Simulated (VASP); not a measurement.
# Cs (P6_3/mmc) in VASP: notebook

Runs on Cs. Level: RPBE. Tasks: single point.

Program: VASP 6.6.1. These are calculated values, not measurements. Logs are shortened: lines on timing, memory, paths and dates and some standing lists are left out, and cuts for length are marked.

**1. The cell of the first run**

Symmetry: P6_3/mmc, No. 194, hexagonal system. The conventional cell has a = 5.697 Å, b = 5.697 Å, c = 18.697 Å, α = 90.00°, β = 90.00°, γ = 120.00°.

This isn't the form of Cs at room conditions, which is bcc.

**2. Single point, RPBE (131.38 Å³/atom)**

INCAR

```
PREC = Accurate
ENCUT = 520
EDIFF = 1E-7
ISMEAR = -1
SIGMA = 0.1
LREAL = F
LASPH = T
NELM = 100
ALGO = Normal
ISIF = 2
LWAVE = F
LCHARG = F
GGA = RP
NBANDS = 26
```

KPOINTS

```
regular mesh
0
Gamma
  7 7 2
```

POSCAR

```
Cs
1.0
    5.6968245286      0.0000000000      0.0000000000
   -2.8484122643      4.9335947626      0.0000000000
    0.0000000000      0.0000000000     18.6972914345
Cs
4
Direct
    1.0000000000      0.0000000000      1.0000000000
    1.0000000000      0.0000000000      0.5000000000
    0.3333333333      0.6666666667      0.2500000000
    0.6666666667      0.3333333333      0.7500000000
```

Potentials or basis: VASP PAW PBE potentials, release 64 (Cs_sv).

Run with:

```sh
$ cat potpaw_PBE.64/Cs_sv/POTCAR > POTCAR
$ mpirun -np 1 vasp_std > vasp.out
```

OUTCAR:

```text
PREC = Accurate
   ENCUT = 520
   EDIFF = 1E-7
   ISMEAR = -1
   LREAL = F
   LASPH = T
   NELM = 100
   ISIF = 2
   GGA = RP

 ion  position               nearest neighbor table
   1  0.000  0.000  0.000-
   2  0.000  0.000  0.500-
   3  0.333  0.667  0.250-
   4  0.667  0.333  0.750-

  LATTYP: Found a hexagonal cell.
 ALAT       =     5.6968245286
 C/A-ratio  =     3.2820550011

  Lattice vectors:

 A1 = (   5.6968245286,   0.0000000000,   0.0000000000)
 A2 = (  -2.8484122643,   4.9335947626,   0.0000000000)
 A3 = (   0.0000000000,   0.0000000000,  18.6972914345)

Analysis of symmetry for initial positions (statically):
=====================================================================
 Subroutine PRICEL returns:
 Original cell was already a primitive cell.

 Routine SETGRP: Setting up the symmetry group for a
 hexagonal supercell.

 Subroutine GETGRP returns: Found 24 space group operations
 (whereof 12 operations were pure point group operations)
 out of a pool of 24 trial point group operations.

The static configuration has the point symmetry D_3d.
 The point group associated with its full space group is D_6h.

Analysis of symmetry for dynamics (positions and initial velocities):
=====================================================================
 Subroutine PRICEL returns:
 Original cell was already a primitive cell.

 Routine SETGRP: Setting up the symmetry group for a
 hexagonal supercell.

 Subroutine GETGRP returns: Found 24 space group operations
 (whereof 12 operations were pure point group operations)
 out of a pool of 24 trial point group operations.

The dynamic configuration has the point symmetry D_3d.
 The point group associated with its full space group is D_6h.

 Subroutine INISYM returns: Found 24 space group operations
 (whereof 12 operations are pure point group operations),
 and found     1 'primitive' translations

----------------------------------------------------------------------------------------

                                     Primitive cell

  volume of cell :     525.5028

  direct lattice vectors                    reciprocal lattice vectors
     5.696824529  0.000000000  0.000000000     0.175536388  0.101345981  0.000000000
[... 75 lines left out ...]
   ISPIN  =      1    spin polarized calculation?
   LNONCOLLINEAR =      F non collinear calculations
   LSORBIT =      F    spin-orbit coupling
   LASPH  =      T    aspherical Exc in radial PAW
   ENCUT  =  520.0 eV  38.22 Ry    6.18 a.u.  10.59 10.59 34.76*2*pi/ulx,y,z
   NELM   =    100;   NELMIN=  2; NELMDL= -5     # of ELM steps
   EDIFF  = 0.1E-06   stopping-criterion for ELM
   LREAL  =      F    real-space projection
   EDIFFG = 0.1E-05   stopping-criterion for IOM
   NSW    =      0    number of steps for IOM
   IBRION =     -1    ionic relax: 0-MD 1-quasi-New 2-CG
   NFREE  =      0    steps in history (QN), initial steepest desc. (CG)
   ISIF   =      2    stress and relaxation
   ISYM   =      2    0-nonsym 1-usesym 2-fastsym
   POTIM  = 0.5000    time-step for ionic-motion
   TEBEG  =    0.0;   TEEND  =   0.0 temperature during run
   PSTRESS=    0.0 pullay stress
   NELECT =      36.0000    total number of electrons
   NUPDOWN=      -1.0000    fix difference up-down
   EMIN   =  10.00;   EMAX   =-10.00  energy-range for DOS
   EFERMI =   0.00;   METHOD = LEGACY
   ISMEAR =    -1;   SIGMA  =   0.10  broadening in eV -4-tet -1-fermi 0-gaus
   EFERMI_NEDOS =   21; number of points for ismear=-14 and -15
   IALGO  =     38    algorithm
   IMIX   =      4    mixing-type and parameters
     AMIX     =   0.40;   BMIX     =  1.00
     AMIX_MAG =   1.60;   BMIX_MAG =  1.00
  volume/ion in A,a.u.               =     131.38       886.57
  Fermi-wavevector in a.u.,A,eV,Ry     =   0.669860  1.265852  6.105102  0.448712
  Thomas-Fermi vector in A             =   1.745203
   LORBIT       =      0    0 simple, 1 ext, 2 COOP (PROOUT), +10 PAW based schemes
   GGA     = RP    functional components
   LHFCALC =     F    Hartree Fock is set to
   AEXX    =    0.0000 exact exchange contribution
   IVDW    =     0    specifies the selected vdW correction
   LEPSILON=     F    determine dielectric tensor
   LRPA    =     F    only Hartree local field effects (RPA)
 non-spin polarized calculation
  energy-cutoff  :      520.00
  volume of cell :      525.50
 maximum number of plane-waves:     14203
   NGX = 21   NGY = 21   NGZ = 69

 number of electron      35.9999996 magnetization

 Free energy of the ion-electron system (eV)
  ---------------------------------------------------
  ext. energy  EPLUGINS =         0.00000000
  ---------------------------------------------------
  free energy    TOTEN  =        -3.03963629 eV

  energy without entropy =       -2.88012353  energy(sigma->0) =       -2.95987991

 E-fermi :   0.2729     XC(G=0):  -4.9527

 val. band max:        0.2574757167   @ k =   0.1429   0.1429   0.5000
 cond. band min:       0.2935222508   @ k =   0.0000   0.0000   0.0000
 fundamental gap:      0.0360465340
 Fermi energy:         0.2729104593

 k-point     1 :       0.0000    0.0000    0.0000
  band No.  band energies     occupation
      1     -23.7145      2.00000
      2     -23.7132      2.00000
      3     -23.7127      2.00000
      4     -23.7115      2.00000
      5     -10.5714      2.00000
      6     -10.5320      2.00000
[... 453 lines left out ...]
     25       1.6190      0.00000
     26       1.6199      0.00000

------------------------ aborting loop because EDIFF is reached ----------------------------------------

  FORCE on cell =-STRESS in cart. coord.  units (eV):
  Direction    XX          YY          ZZ          XY          YZ          ZX
  --------------------------------------------------------------------------------------
  -------------------------------------------------------------------------------------
  Total        0.0097044      0.0097044      0.0255446      0.0000000      0.0000000      0.0000000
  in kB        0.0295871      0.0295871      0.0778815      0.0000000      0.0000000      0.0000000
  external PRESSURE =       0.0456853 kB  Pullay stress =       0.0000000 kB

 VOLUME and BASIS-vectors are now :
 -----------------------------------------------------------------------------
  energy-cutoff  :      520.00
  volume of cell :      525.50
      direct lattice vectors                 reciprocal lattice vectors
     5.696824529  0.000000000  0.000000000     0.175536388  0.101345981  0.000000000
    -2.848412264  4.933594763  0.000000000     0.000000000  0.202691962  0.000000000
     0.000000000  0.000000000 18.697291434     0.000000000  0.000000000  0.053483683

 POSITION                                       TOTAL-FORCE (eV/Angst)
 -----------------------------------------------------------------------------------
      0.00000      0.00000      0.00000         0.000000      0.000000     -0.000000
      0.00000      0.00000      9.34865        -0.000000      0.000000     -0.000000
     -0.00000      3.28906      4.67432         0.000000      0.000000      0.000000
      2.84841      1.64453     14.02297         0.000000     -0.000000      0.000000
 -----------------------------------------------------------------------------------
    total drift:                               -0.000000      0.000000     -0.000000

  FREE ENERGIE OF THE ION-ELECTRON SYSTEM (eV)
  ---------------------------------------------------
  free  energy   TOTEN  =        -3.0396362906 eV

  energy  without entropy=       -2.8801235296  energy(sigma->0) =       -2.95987991
```

stdout:

```text
POSCAR found type information on POSCAR Cs
 POSCAR found :  1 types and       4 ions
 scaLAPACK will be used
 -----------------------------------------------------------------------------
|                                                                             |
|                                                                             |
|     You enforced a specific xc type in the INCAR file but a different       |
|     I HOPE YOU KNOW WHAT YOU ARE DOING!                                     |
|                                                                             |
 -----------------------------------------------------------------------------

 LDA part: xc-table for (Slater+PW92), standard interpolation
 POSCAR, INCAR and KPOINTS ok, starting setup
 FFT: planning ... GRIDC
 FFT: planning ... GRID_SOFT
 FFT: planning ... GRID
 WAVECAR not read
 entering main loop
```

It took 3.2 min on 1 thread of AMD EPYC 7R43 (Zen 3), shared host; peak memory 0.56 GiB.

What came out:

- Free energy: -3.0396 eV
- Pressure: 0.0 GPa
- Band gap on the k mesh: zero (bands 18 and 19 overlap by 1.46 eV)

Levels at points of the mesh, in eV from the Fermi level:
| k point | band 16 | band 17 | band 18 | band 19 | band 20 | band 21 |
| --- | --- | --- | --- | --- | --- | --- |
| (0.00, 0.00, 0.00) | -10.76 | -1.53 | -1.00 | -1.00 | 0.02 | 0.61 |
| (0.00, 0.00, 0.50) | -10.77 | -1.39 | -1.39 | -0.43 | -0.43 | 1.02 |

Caveat: the PAW data sets were made with another functional, which shifts forces and pressure a little; spin-orbit coupling is left out, which moves the levels of the heavy elements.

**3. Single point, RPBE (136.63 Å³/atom)**

This run uses another cell than the first one, of 136.63 Å³/atom.

INCAR

```
SYSTEM = Cs
ALGO = Normal
EDIFF = 1E-7
ENCUT = 520
GGA = RP
ISIF = 2
ISMEAR = -1
LASPH = .True.
LCHARG = .False.
LREAL = .False.
LWAVE = .False.
NBANDS = 26
NELM = 100
PREC = Accurate
SIGMA = 0.1
```

KPOINTS

```
k-points
0
Gamma
  7 7 2
  0 0 0
```

POSCAR

```
Cs
1.0
    5.7717913430      0.0000000000      0.0000000000
   -2.8858956715      4.9985179284      0.0000000000
    0.0000000000      0.0000000000     18.9433366428
Cs
4
Direct
    1.0000000000      0.0000000000      1.0000000000
    1.0000000000      0.0000000000      0.5000000000
    0.3333333333      0.6666666667      0.2500000000
    0.6666666667      0.3333333333      0.7500000000
```

Potentials or basis: VASP PAW PBE potentials, release 64 (Cs_sv).

Run with:

```sh
$ cat potpaw_PBE.64/Cs_sv/POTCAR > POTCAR
$ mpirun -np 1 vasp_std > vasp.out
```

Wall time 4.2 min (1 thread of AMD EPYC 7R43 (Zen 3), shared host); peak memory 0.67 GiB.

The run converged. Its results:

```
Free energy            : -3.0370 eV
Pressure               : -0.1 GPa
Band gap on the k mesh : zero (bands 18 and 19 overlap by 1.44 eV)
```

Levels at points of the mesh, in eV from the Fermi level:
```
           k point  band 16  band 17  band 18  band 19  band 20  band 21
(0.00, 0.00, 0.00)   -10.79    -1.50    -0.98    -0.98     0.03     0.58
(0.00, 0.00, 0.50)   -10.79    -1.36    -1.36    -0.42    -0.42     1.01
```

Caveat: the PAW data sets were made with another functional, which shifts forces and pressure a little; spin-orbit coupling is left out, which moves the levels of the heavy elements.

The gap in the log of VASP goes by the Fermi energy; the results here count the filled bands.